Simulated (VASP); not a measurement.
# S (P6_3/mmc) in VASP: settings compared

The runs below take S through single point, with PBEsol, PBEsol+D4.

Everything below comes from runs of VASP 6.6.1. Logs are shortened: lines on timing, memory, paths and dates and some standing lists are left out, and cuts for length are marked.

### Step 1. The cell of the first run

It takes space group P6_3/mmc (No. 194, hexagonal). Conventional cell: a = 2.366 Å, b = 2.366 Å, c = 3.299 Å, α = 90.00°, β = 90.00°, γ = 120.00°. S (site symmetry -6m2) has 12 S at 2.14 to 2.37 Å within 2.8 Å.

This isn't the form of S at room conditions, which is orthorhombic, of S8 rings.

### Step 2. Single point, PBEsol (8.00 Å³/atom)

Input file INCAR:

```
PREC     = Accurate       # precision mode
ENCUT    = 500            # plane-wave cutoff, eV
EDIFF    = 1E-6           # SCF threshold, eV
ISMEAR   = -1             # smearing method
SIGMA    = 0.05           # smearing width, eV
LREAL    = False          # projectors in reciprocal space
LASPH    = True           # aspherical terms in the spheres
NELM     = 120            # most SCF steps
ALGO     = Normal         # electronic algorithm
ISIF     = 2              # what is computed and relaxed
LWAVE    = False          # write WAVECAR
LCHARG   = False          # write CHGCAR
GGA      = PS             # functional
NBANDS   = 13             # bands
GGA_COMPAT= False
```

Input file KPOINTS:

```
Automatic mesh
0
Gamma
  15 15 8
```

Input file POSCAR:

```
S
1.0
    2.3664776461      0.0000000000      0.0000000000
   -1.1832388231      2.0494297590      0.0000000000
    0.0000000000      0.0000000000      3.2988760482
S
2
Direct
    0.3333333333      0.6666666667      0.2500000000
    0.6666666667      0.3333333333      0.7500000000
```

Potentials or basis: VASP PAW PBE potentials, release 64 (S).

Started as:

```bash
> cat potpaw_PBE.64/S/POTCAR > POTCAR
> mpirun -np 1 vasp_std > vasp.out
```

OUTCAR:

```text
PREC = Accurate
   ENCUT = 500
   EDIFF = 1E-6
   ISMEAR = -1
   LREAL = False
   LASPH = True
   NELM = 120
   ISIF = 2
   GGA = PS

 ion  position               nearest neighbor table
   1  0.333  0.667  0.250-   2 2.14   2 2.14   2 2.14   2 2.14   2 2.14   2 2.14
   2  0.667  0.333  0.750-   1 2.14   1 2.14   1 2.14   1 2.14   1 2.14   1 2.14

  LATTYP: Found a hexagonal cell.
 ALAT       =     2.3664776461
 C/A-ratio  =     1.3940026240

  Lattice vectors:

 A1 = (   2.3664776461,   0.0000000000,   0.0000000000)
 A2 = (  -1.1832388231,   2.0494297590,   0.0000000000)
 A3 = (   0.0000000000,   0.0000000000,   3.2988760482)

Analysis of symmetry for initial positions (statically):
=====================================================================
 Subroutine PRICEL returns:
 Original cell was already a primitive cell.

 Routine SETGRP: Setting up the symmetry group for a
 hexagonal supercell.

 Subroutine GETGRP returns: Found 24 space group operations
 (whereof 12 operations were pure point group operations)
 out of a pool of 24 trial point group operations.

The static configuration has the point symmetry D_3d.
 The point group associated with its full space group is D_6h.

Analysis of symmetry for dynamics (positions and initial velocities):
=====================================================================
 Subroutine PRICEL returns:
 Original cell was already a primitive cell.

 Routine SETGRP: Setting up the symmetry group for a
 hexagonal supercell.

 Subroutine GETGRP returns: Found 24 space group operations
 (whereof 12 operations were pure point group operations)
 out of a pool of 24 trial point group operations.

The dynamic configuration has the point symmetry D_3d.
 The point group associated with its full space group is D_6h.

 Subroutine INISYM returns: Found 24 space group operations
 (whereof 12 operations are pure point group operations),
 and found     1 'primitive' translations

----------------------------------------------------------------------------------------

                                     Primitive cell

  volume of cell :      15.9993

  direct lattice vectors                    reciprocal lattice vectors
     2.366477646  0.000000000  0.000000000     0.422568961  0.243970303  0.000000000
    -1.183238823  2.049429759  0.000000000     0.000000000  0.487940607  0.000000000
     0.000000000  0.000000000  3.298876048     0.000000000  0.000000000  0.303133548

  length of vectors
     2.366477646  2.366477646  3.298876048     0.487940607  0.487940607  0.303133548

  position of ions in fractional coordinates (direct lattice)
     0.333333333  0.666666667  0.250000000
     0.666666667  0.333333333  0.750000000

  ion indices of the primitive-cell ions
   primitive index   ion index
                 1           1
                 2           2

----------------------------------------------------------------------------------------

 KPOINTS: Automatic mesh

Automatic generation of k-mesh.
 Grid dimensions read from file:
 generate k-points for:   15   15    8

 Generating k-lattice:

  Cartesian coordinates                     Fractional coordinates (reciprocal lattice)
     0.028171264  0.016264687  0.000000000     0.066666667  0.000000000  0.000000000
     0.000000000  0.032529374  0.000000000     0.000000000  0.066666667  0.000000000
     0.000000000  0.000000000  0.037891693     0.000000000  0.000000000  0.125000000

  Length of vectors
     0.032529374  0.032529374  0.037891693

  Shift w.r.t. Gamma in fractional coordinates (k-lattice)
     0.000000000  0.000000000  0.000000000

 Subroutine IBZKPT returns following result:
 ===========================================

 Found    135 irreducible k-points:

 Following reciprocal coordinates:
            Coordinates               Weight
  0.000000  0.000000  0.000000      1.000000
  0.066667 -0.000000  0.000000      6.000000
  0.133333  0.000000  0.000000      6.000000
  0.200000  0.000000  0.000000      6.000000
  0.266667  0.000000  0.000000      6.000000
  0.333333  0.000000  0.000000      6.000000
[... 16 lines left out ...]
  0.333333  0.200000  0.000000     12.000000
  0.400000  0.200000  0.000000      6.000000
 [... further k-points ...]
   k-points           NKPTS =    135   k-points in BZ     NKDIM =    135   number of bands    NBANDS=     13
   number of dos      NEDOS =    301   number of ions     NIONS =      2
   total plane-waves  NPLWV =   7776
   dimension x,y,z NGX =    18 NGY =   18 NGZ =   24
   dimension x,y,z NGXF=    36 NGYF=   36 NGZF=   48
   ions per type =               2
   NGX,Y,Z   is equivalent  to a cutoff of  12.65, 12.65, 12.09 a.u.
   NGXF,Y,Z  is equivalent  to a cutoff of  25.29, 25.29, 24.19 a.u.
 SYSTEM =  unknown system
   PREC   = accura    normal or accurate (medium, high low for compatibility)
   ISTART =      0    job   : 0-new  1-cont  2-samecut
   ICHARG =      2    charge: 1-file 2-atom 10-const
   ISPIN  =      1    spin polarized calculation?
   LNONCOLLINEAR =      F non collinear calculations
   LSORBIT =      F    spin-orbit coupling
   LASPH  =      T    aspherical Exc in radial PAW
   ENCUT  =  500.0 eV  36.75 Ry    6.06 a.u.   4.31  4.31  6.01*2*pi/ulx,y,z
   NELM   =    120;   NELMIN=  2; NELMDL= -5     # of ELM steps
   EDIFF  = 0.1E-05   stopping-criterion for ELM
   LREAL  =      F    real-space projection
   EDIFFG = 0.1E-04   stopping-criterion for IOM
   NSW    =      0    number of steps for IOM
   IBRION =     -1    ionic relax: 0-MD 1-quasi-New 2-CG
   NFREE  =      0    steps in history (QN), initial steepest desc. (CG)
   ISIF   =      2    stress and relaxation
   ISYM   =      2    0-nonsym 1-usesym 2-fastsym
   POTIM  = 0.5000    time-step for ionic-motion
   TEBEG  =    0.0;   TEEND  =   0.0 temperature during run
   PSTRESS=    0.0 pullay stress
   NELECT =      12.0000    total number of electrons
   NUPDOWN=      -1.0000    fix difference up-down
   EMIN   =  10.00;   EMAX   =-10.00  energy-range for DOS
   EFERMI =   0.00;   METHOD = LEGACY
   ISMEAR =    -1;   SIGMA  =   0.05  broadening in eV -4-tet -1-fermi 0-gaus
   EFERMI_NEDOS =   21; number of points for ismear=-14 and -15
   IALGO  =     38    algorithm
   IMIX   =      4    mixing-type and parameters
     AMIX     =   0.40;   BMIX     =  1.00
     AMIX_MAG =   1.60;   BMIX_MAG =  1.00
  volume/ion in A,a.u.               =       8.00        53.98
  Fermi-wavevector in a.u.,A,eV,Ry     =   1.487424  2.810824 30.101937  2.212430
  Thomas-Fermi vector in A             =   2.600586
   LORBIT       =      0    0 simple, 1 ext, 2 COOP (PROOUT), +10 PAW based schemes
   GGA     = PS    functional components
   LHFCALC =     F    Hartree Fock is set to
   AEXX    =    0.0000 exact exchange contribution
   IVDW    =     0    specifies the selected vdW correction
   LEPSILON=     F    determine dielectric tensor
   LRPA    =     F    only Hartree local field effects (RPA)
 non-spin polarized calculation
  energy-cutoff  :      500.00
  volume of cell :       16.00
 maximum number of plane-waves:       427
 NGX is ok and might be reduce to    18

 number of electron      11.9999997 magnetization

 Free energy of the ion-electron system (eV)
  ---------------------------------------------------
  ext. energy  EPLUGINS =         0.00000000
  ---------------------------------------------------
  free energy    TOTEN  =        -1.59412581 eV

  energy without entropy =       -1.58897482  energy(sigma->0) =       -1.59155032

 E-fermi :  20.8691     XC(G=0): -14.6390

 val. band max:       20.8630500569   @ k =   0.1333   0.0000   0.2500
 cond. band min:      20.8964759856   @ k =   0.3333   0.1333   0.1250
 fundamental gap:      0.0334259288
 Fermi energy:        20.8690537860

 k-point     1 :       0.0000    0.0000    0.0000
  band No.  band energies     occupation
      1      -5.9186      2.00000
      2       6.1573      2.00000
      3       7.4209      2.00000
      4      22.0612      0.00000
      5      22.0612      0.00000
      6      25.6424      0.00000
      7      25.6424      0.00000
      8      29.5753      0.00000
      9      32.5150      0.00000
     10      33.5442      0.00000
     11      33.8576      0.00000
     12      33.8576      0.00000
     13      35.0561      0.00000

 k-point     2 :       0.0667   -0.0000    0.0000
  band No.  band energies     occupation
      1      -5.7708      2.00000
      2       6.2943      2.00000
      3       7.5651      2.00000
      4      20.5384      1.99732
      5      21.3869      0.00006
      6      25.3986      0.00000
      7      26.3713      0.00000
      8      30.4198      0.00000
      9      31.0202      0.00000
     10      32.3587      0.00000
     11      33.4070      0.00000
     12      34.5554      0.00000
     13      35.1051      0.00000

 k-point     3 :       0.1333    0.0000    0.0000
  band No.  band energies     occupation
      1      -5.3279      2.00000
      2       6.7045      2.00000
      3       7.9964      2.00000
      4      17.6374      2.00000
      5      20.1667      2.00000
      6      24.4487      0.00000
      7      27.5083      0.00000
      8      28.4288      0.00000
      9      29.4383      0.00000
     10      33.0703      0.00000
     11      33.1484      0.00000
     12      33.4748      0.00000
     13      36.1134      0.00000
[... 305 lines left out ...]
 k-point    23 :       0.3333    0.2000    0.0000
  band No.  band energies     occupation
      1       1.1124      2.00000
      2       5.6117      2.00000
      3      10.2362      2.00000
      4      12.5060      2.00000
      5      14.3125      2.00000
      6      17.0505      2.00000
      7      18.2959      2.00000
      8      22.0257      0.00000
      9      23.6887      0.00000
     10      29.2209      0.00000
     11      36.4913      0.00000
     12      40.6480      0.00000
     13      40.9543      0.00000

 k-point    24 :       0.4000    0.2000    0.0000
  band No.  band energies     occupation
      1       2.4505      2.00000
      2       4.0400      2.00000
      3      10.0667      2.00000
      4      13.4434      2.00000
      5      15.9484      2.00000
      6      16.1212      2.00000
      7      16.2718      2.00000
      8      21.9037      0.00000
      9      23.4454      0.00000
     10      29.0986      0.00000
     11      38.6194      0.00000
     12      40.1319      0.00000
     13      40.6131      0.00000

 [... further k-points ...]
[... 5 lines left out ...]
  --------------------------------------------------------------------------------------
  -------------------------------------------------------------------------------------
  Total       20.5865001     20.5865001     20.5464621     -0.0000000     -0.0000000     -0.0000000
  in kB     2061.5394923   2061.5394922   2057.5300706     -0.0000001     -0.0000000     -0.0000000
  external PRESSURE =    2060.2030184 kB  Pullay stress =       0.0000000 kB

 VOLUME and BASIS-vectors are now :
 -----------------------------------------------------------------------------
  energy-cutoff  :      500.00
  volume of cell :       16.00
      direct lattice vectors                 reciprocal lattice vectors
     2.366477646  0.000000000  0.000000000     0.422568961  0.243970303  0.000000000
    -1.183238823  2.049429759  0.000000000     0.000000000  0.487940607  0.000000000
     0.000000000  0.000000000  3.298876048     0.000000000  0.000000000  0.303133548

 POSITION                                       TOTAL-FORCE (eV/Angst)
 -----------------------------------------------------------------------------------
     -0.00000      1.36629      0.82472        -0.000000      0.000000      0.000000
      1.18324      0.68314      2.47416         0.000000     -0.000000      0.000000
 -----------------------------------------------------------------------------------
    total drift:                                0.000000     -0.000000      0.000000

  FREE ENERGIE OF THE ION-ELECTRON SYSTEM (eV)
  ---------------------------------------------------
  free  energy   TOTEN  =        -1.5941258139 eV

  energy  without entropy=       -1.5889748235  energy(sigma->0) =       -1.59155032
```

Run time: 20 s. Hardware: 1 thread of Intel Xeon (Emerald Rapids), shared host; peak memory 0.13 GiB.

Results:

```yaml
Free_energy: -1.5941 eV
Pressure: 206.0 GPa
Band_gap_on_the_k_mesh: zero (bands 6 and 7 overlap by 10.15 eV)
```

Caveat: the cell stands under pressure; the PAW data sets were made with another functional, which shifts forces and pressure a little.

### Step 3. Single point, PBEsol+D4

Input file INCAR:

```
ALGO = Normal
EDIFF = 1E-6
ENCUT = 500
GGA = PS
GGA_COMPAT = F
ISIF = 2
ISMEAR = -1
IVDW = 13
LASPH = T
LCHARG = T
LELF = T
LREAL = F
LVHAR = T
LWAVE = F
NBANDS = 13
NELM = 120
PREC = Accurate
SIGMA = 0.05
```

Input file KPOINTS:

```
k-points
0
Gamma
  15 15 8
```

POSCAR is that of step 2.

Potentials or basis: VASP PAW PBE potentials, release 64 (S).

Started as:

```bash
> cat potpaw_PBE.64/S/POTCAR > POTCAR
> mpirun -np 1 vasp_std > vasp.out
```

It took 22 s on 1 thread of Intel Xeon 8481C, shared host; peak memory 0.13 GiB.

Results (log left out):

```yaml
Free_energy: -2.4430 eV
Pressure: 199.0 GPa
Band_gap_on_the_k_mesh: zero (bands 6 and 7 overlap by 10.15 eV)
Dispersion_energy_per_atom: -0.424 eV
```

Stress tensor (GPa, compression positive):
```
199.08   0.00   0.00
  0.00 199.08   0.00
  0.00   0.00 198.69
```

Levels at points of the mesh, in eV from the Fermi level:
```
           k point  band 3  band 4  band 5  band 6  band 7  band 8  band 9  band 10
(0.00, 0.00, 0.00)  -13.45    1.19    1.19    4.77    4.77    8.71   11.65    12.68
(0.00, 0.00, 0.50)    0.68    0.68    3.64    3.64    3.64    3.64    9.30     9.30
```

Caveat: the cell stands under pressure; the PAW data sets were made with another functional, which shifts forces and pressure a little.

The gap in the log of VASP goes by the Fermi energy; the results here count the filled bands.